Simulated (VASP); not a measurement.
# Ru (P6_3/mmc) in VASP: single point with PBEsol

Aim: the single point of Ru with PBEsol.

Program: VASP 6.6.1. These are calculated values, not measurements. Logs are shortened: lines on timing, memory, paths and dates and some standing lists are left out, and cuts for length are marked.

## Step 1: The cell of the first run

Symmetry: P6_3/mmc, No. 194, hexagonal system. The conventional cell has a = 2.698 Å, b = 2.698 Å, c = 4.230 Å, α = 90.00°, β = 90.00°, γ = 120.00°. Within 3.5 Å of Ru (site symmetry -6m2) lie 12 Ru at 2.63 to 2.70 Å.

## Step 2: Single point, PBEsol

The input, INCAR:

```
SYSTEM = Ru
ALGO = Normal
EDIFF = 1E-6
ENCUT = 500
GGA = PS
GGA_COMPAT = .False.
ISIF = 2
ISMEAR = -1
LASPH = .True.
LCHARG = .False.
LREAL = .False.
LWAVE = .False.
NBANDS = 21
NELM = 120
PREC = Accurate
SIGMA = 0.05
```

The input, KPOINTS:

```
k-points
0
Gamma
  10 10 6
  0 0 0
```

The input, POSCAR:

```
Ru
1.0
    2.6977311483      0.0000000000      0.0000000000
   -1.3488655741      2.3363037070      0.0000000000
    0.0000000000      0.0000000000      4.2297191401
Ru
2
Direct
    0.3333333333      0.6666666667      0.2500000000
    0.6666666667      0.3333333333      0.7500000000
```

Potentials or basis: VASP PAW PBE potentials, release 64 (Ru_pv).

Launch:

```console
> cat potpaw_PBE.64/Ru_pv/POTCAR > POTCAR
> mpirun -np 1 vasp_std > vasp.out
```

OUTCAR:

```text
SYSTEM = Ru
   EDIFF = 1E-6
   ENCUT = 500
   GGA = PS
   ISIF = 2
   ISMEAR = -1
   LASPH = .True.
   LREAL = .False.
   NELM = 120
   PREC = Accurate

 ion  position               nearest neighbor table
   1  0.333  0.667  0.250-   2 2.63   2 2.63   2 2.63   2 2.63   2 2.63   2 2.63
   2  0.667  0.333  0.750-   1 2.63   1 2.63   1 2.63   1 2.63   1 2.63   1 2.63

  LATTYP: Found a hexagonal cell.
 ALAT       =     2.6977311483
 C/A-ratio  =     1.5678801584

  Lattice vectors:

 A1 = (   2.6977311483,   0.0000000000,   0.0000000000)
 A2 = (  -1.3488655741,   2.3363037070,   0.0000000000)
 A3 = (   0.0000000000,   0.0000000000,   4.2297191401)

Analysis of symmetry for initial positions (statically):
=====================================================================
 Subroutine PRICEL returns:
 Original cell was already a primitive cell.

 Routine SETGRP: Setting up the symmetry group for a
 hexagonal supercell.

 Subroutine GETGRP returns: Found 24 space group operations
 (whereof 12 operations were pure point group operations)
 out of a pool of 24 trial point group operations.

The static configuration has the point symmetry D_3d.
 The point group associated with its full space group is D_6h.

Analysis of symmetry for dynamics (positions and initial velocities):
=====================================================================
 Subroutine PRICEL returns:
 Original cell was already a primitive cell.

 Routine SETGRP: Setting up the symmetry group for a
 hexagonal supercell.

 Subroutine GETGRP returns: Found 24 space group operations
 (whereof 12 operations were pure point group operations)
 out of a pool of 24 trial point group operations.

The dynamic configuration has the point symmetry D_3d.
 The point group associated with its full space group is D_6h.

 Subroutine INISYM returns: Found 24 space group operations
 (whereof 12 operations are pure point group operations),
 and found     1 'primitive' translations

----------------------------------------------------------------------------------------

                                     Primitive cell

  volume of cell :      26.6587

  direct lattice vectors                    reciprocal lattice vectors
     2.697731148  0.000000000  0.000000000     0.370681860  0.214013272  0.000000000
    -1.348865574  2.336303707  0.000000000     0.000000000  0.428026543  0.000000000
     0.000000000  0.000000000  4.229719140     0.000000000  0.000000000  0.236422317

  length of vectors
     2.697731148  2.697731148  4.229719140     0.428026543  0.428026543  0.236422317

  position of ions in fractional coordinates (direct lattice)
     0.333333333  0.666666667  0.250000000
     0.666666667  0.333333333  0.750000000

  ion indices of the primitive-cell ions
   primitive index   ion index
                 1           1
                 2           2

----------------------------------------------------------------------------------------

 KPOINTS: k-points

Automatic generation of k-mesh.
 Grid dimensions read from file:
 generate k-points for:   10   10    6

 Generating k-lattice:

  Cartesian coordinates                     Fractional coordinates (reciprocal lattice)
     0.037068186  0.021401327  0.000000000     0.100000000  0.000000000  0.000000000
     0.000000000  0.042802654  0.000000000     0.000000000  0.100000000  0.000000000
     0.000000000  0.000000000  0.039403720     0.000000000  0.000000000  0.166666667

  Length of vectors
     0.042802654  0.042802654  0.039403720

  Shift w.r.t. Gamma in fractional coordinates (k-lattice)
     0.000000000  0.000000000  0.000000000

 Subroutine IBZKPT returns following result:
 ===========================================

 Found     56 irreducible k-points:

 Following reciprocal coordinates:
            Coordinates               Weight
  0.000000  0.000000  0.000000      1.000000
  0.100000 -0.000000  0.000000      6.000000
  0.200000 -0.000000  0.000000      6.000000
  0.300000 -0.000000  0.000000      6.000000
  0.400000  0.000000  0.000000      6.000000
  0.500000  0.000000  0.000000      3.000000
[... 16 lines left out ...]
  0.300000  0.100000  0.166667     24.000000
  0.400000  0.100000  0.166667     24.000000
 [... further k-points ...]
   k-points           NKPTS =     56   k-points in BZ     NKDIM =     56   number of bands    NBANDS=     21
   number of dos      NEDOS =    301   number of ions     NIONS =      2
   total plane-waves  NPLWV =  12800
   dimension x,y,z NGX =    20 NGY =   20 NGZ =   32
   dimension x,y,z NGXF=    40 NGYF=   40 NGZF=   64
   ions per type =               2
   NGX,Y,Z   is equivalent  to a cutoff of  12.32, 12.32, 12.58 a.u.
   NGXF,Y,Z  is equivalent  to a cutoff of  24.65, 24.65, 25.15 a.u.
 SYSTEM =  Ru
   PREC   = accura    normal or accurate (medium, high low for compatibility)
   ISTART =      0    job   : 0-new  1-cont  2-samecut
   ICHARG =      2    charge: 1-file 2-atom 10-const
   ISPIN  =      1    spin polarized calculation?
   LNONCOLLINEAR =      F non collinear calculations
   LSORBIT =      F    spin-orbit coupling
   LASPH  =      T    aspherical Exc in radial PAW
   ENCUT  =  500.0 eV  36.75 Ry    6.06 a.u.   4.92  4.92  7.71*2*pi/ulx,y,z
   NELM   =    120;   NELMIN=  2; NELMDL= -5     # of ELM steps
   EDIFF  = 0.1E-05   stopping-criterion for ELM
   LREAL  =      F    real-space projection
   EDIFFG = 0.1E-04   stopping-criterion for IOM
   NSW    =      0    number of steps for IOM
   IBRION =     -1    ionic relax: 0-MD 1-quasi-New 2-CG
   NFREE  =      0    steps in history (QN), initial steepest desc. (CG)
   ISIF   =      2    stress and relaxation
   ISYM   =      2    0-nonsym 1-usesym 2-fastsym
   POTIM  = 0.5000    time-step for ionic-motion
   TEBEG  =    0.0;   TEEND  =   0.0 temperature during run
   PSTRESS=    0.0 pullay stress
   NELECT =      28.0000    total number of electrons
   NUPDOWN=      -1.0000    fix difference up-down
   EMIN   =  10.00;   EMAX   =-10.00  energy-range for DOS
   EFERMI =   0.00;   METHOD = LEGACY
   ISMEAR =    -1;   SIGMA  =   0.05  broadening in eV -4-tet -1-fermi 0-gaus
   EFERMI_NEDOS =   21; number of points for ismear=-14 and -15
   IALGO  =     38    algorithm
   IMIX   =      4    mixing-type and parameters
     AMIX     =   0.40;   BMIX     =  1.00
     AMIX_MAG =   1.60;   BMIX_MAG =  1.00
  volume/ion in A,a.u.               =      13.33        89.95
  Fermi-wavevector in a.u.,A,eV,Ry     =   1.664106  3.144705 37.677921  2.769249
  Thomas-Fermi vector in A             =   2.750707
   LORBIT       =      0    0 simple, 1 ext, 2 COOP (PROOUT), +10 PAW based schemes
   GGA     = PS    functional components
   LHFCALC =     F    Hartree Fock is set to
   AEXX    =    0.0000 exact exchange contribution
   IVDW    =     0    specifies the selected vdW correction
   LEPSILON=     F    determine dielectric tensor
   LRPA    =     F    only Hartree local field effects (RPA)
 non-spin polarized calculation
  energy-cutoff  :      500.00
  volume of cell :       26.66
 maximum number of plane-waves:       699
 NGX is ok and might be reduce to    20

 number of electron      27.9999996 magnetization

 Free energy of the ion-electron system (eV)
  ---------------------------------------------------
  ext. energy  EPLUGINS =         0.00000000
  ---------------------------------------------------
  free energy    TOTEN  =       -20.33041835 eV

  energy without entropy =      -20.31600540  energy(sigma->0) =      -20.32321188

 E-fermi :  13.0589     XC(G=0): -14.3951

 val. band max:       13.0544611342   @ k =   0.1000   0.1000   0.3333
 cond. band min:      13.0955938224   @ k =   0.3000   0.1000   0.1667
 fundamental gap:      0.0411326882
 Fermi energy:        13.0588556045

 k-point     1 :       0.0000    0.0000    0.0000
  band No.  band energies     occupation
      1     -30.6558      2.00000
      2     -29.6547      2.00000
      3     -29.6547      2.00000
      4     -29.4647      2.00000
      5     -29.4647      2.00000
      6     -29.4108      2.00000
[... 13 lines left out ...]
     20      23.2899      0.00000
     21      23.6970      0.00000

 k-point     2 :       0.1000   -0.0000    0.0000
  band No.  band energies     occupation
      1     -30.6196      2.00000
      2     -29.7289      2.00000
      3     -29.6801      2.00000
      4     -29.5422      2.00000
      5     -29.4745      2.00000
      6     -29.4285      2.00000
[... 13 lines left out ...]
     20      23.2899      0.00000
     21      23.6432      0.00000

 k-point     3 :       0.2000   -0.0000    0.0000
  band No.  band energies     occupation
      1     -30.5178      2.00000
      2     -29.9234      2.00000
      3     -29.7438      2.00000
      4     -29.7392      2.00000
      5     -29.5024      2.00000
      6     -29.4818      2.00000
[... 13 lines left out ...]
     20      23.2896      0.00000
     21      23.4777      0.00000

 k-point     4 :       0.3000   -0.0000    0.0000
  band No.  band energies     occupation
      1     -30.3712      2.00000
      2     -30.1639      2.00000
      3     -29.9718      2.00000
      4     -29.8187      2.00000
      5     -29.5683      2.00000
      6     -29.5400      2.00000
[... 13 lines left out ...]
     20      23.2892      0.00000
     21      23.3371      0.00000

 k-point     5 :       0.4000    0.0000    0.0000
  band No.  band energies     occupation
      1     -30.3578      2.00000
      2     -30.2174      2.00000
      3     -30.1522      2.00000
      4     -29.8769      2.00000
      5     -29.6730      2.00000
      6     -29.5719      2.00000
[... 13 lines left out ...]
     20      23.2889      0.00000
     21      23.9234      0.00000
[... 382 lines left out ...]
     20      23.2897      0.00000
     21      24.9652      0.00000

 k-point    22 :       0.2000    0.1000    0.1667
  band No.  band energies     occupation
      1     -30.4119      2.00000
      2     -30.0102      2.00000
      3     -29.9501      2.00000
      4     -29.7731      2.00000
      5     -29.5777      2.00000
      6     -29.5341      2.00000
[... 13 lines left out ...]
     20      23.2895      0.00000
     21      25.1138      0.00000

 k-point    23 :       0.3000    0.1000    0.1667
  band No.  band energies     occupation
      1     -30.3875      2.00000
      2     -30.1829      2.00000
      3     -30.0547      2.00000
      4     -29.8610      2.00000
      5     -29.6427      2.00000
      6     -29.5948      2.00000
[... 13 lines left out ...]
     20      23.2890      0.00000
     21      24.4836      0.00000

 k-point    24 :       0.4000    0.1000    0.1667
  band No.  band energies     occupation
      1     -30.4566      2.00000
      2     -30.2643      2.00000
      3     -30.0446      2.00000
      4     -29.8953      2.00000
      5     -29.7127      2.00000
      6     -29.6339      2.00000
[... 13 lines left out ...]
     20      23.2870      0.00000
     21      23.8482      0.00000

 [... further k-points ...]

------------------------ aborting loop because EDIFF is reached ----------------------------------------

  FORCE on cell =-STRESS in cart. coord.  units (eV):
  Direction    XX          YY          ZZ          XY          YZ          ZX
  --------------------------------------------------------------------------------------
  -------------------------------------------------------------------------------------
  Total       -0.0048146     -0.0048146     -0.0003866     -0.0000000      0.0000000      0.0000000
  in kB       -0.2893548     -0.2893548     -0.0232320     -0.0000000      0.0000000      0.0000000
  external PRESSURE =      -0.2006472 kB  Pullay stress =       0.0000000 kB

 VOLUME and BASIS-vectors are now :
 -----------------------------------------------------------------------------
  energy-cutoff  :      500.00
  volume of cell :       26.66
      direct lattice vectors                 reciprocal lattice vectors
     2.697731148  0.000000000  0.000000000     0.370681860  0.214013272  0.000000000
    -1.348865574  2.336303707  0.000000000     0.000000000  0.428026543  0.000000000
     0.000000000  0.000000000  4.229719140     0.000000000  0.000000000  0.236422317

 POSITION                                       TOTAL-FORCE (eV/Angst)
 -----------------------------------------------------------------------------------
     -0.00000      1.55754      1.05743         0.000000     -0.000000      0.000000
      1.34887      0.77877      3.17229        -0.000000      0.000000      0.000000
 -----------------------------------------------------------------------------------
    total drift:                                0.000000     -0.000000      0.000000

  FREE ENERGIE OF THE ION-ELECTRON SYSTEM (eV)
  ---------------------------------------------------
  free  energy   TOTEN  =       -20.3304183520 eV

  energy  without entropy=      -20.3160054028  energy(sigma->0) =      -20.32321188
```

It took 35 s on 1 thread of Intel Xeon 8259CL, shared host; peak memory 0.15 GiB.

Results:

| Quantity | Value |
| --- | --- |
| Free energy | -20.3304 eV |
| Pressure | 0.0 GPa |
| Band gap on the k mesh | zero (bands 14 and 15 overlap by 3.31 eV) |

Caveat: the PAW data sets were made with another functional, which shifts forces and pressure a little.

The gap in the log of VASP goes by the Fermi energy; the results here count the filled bands.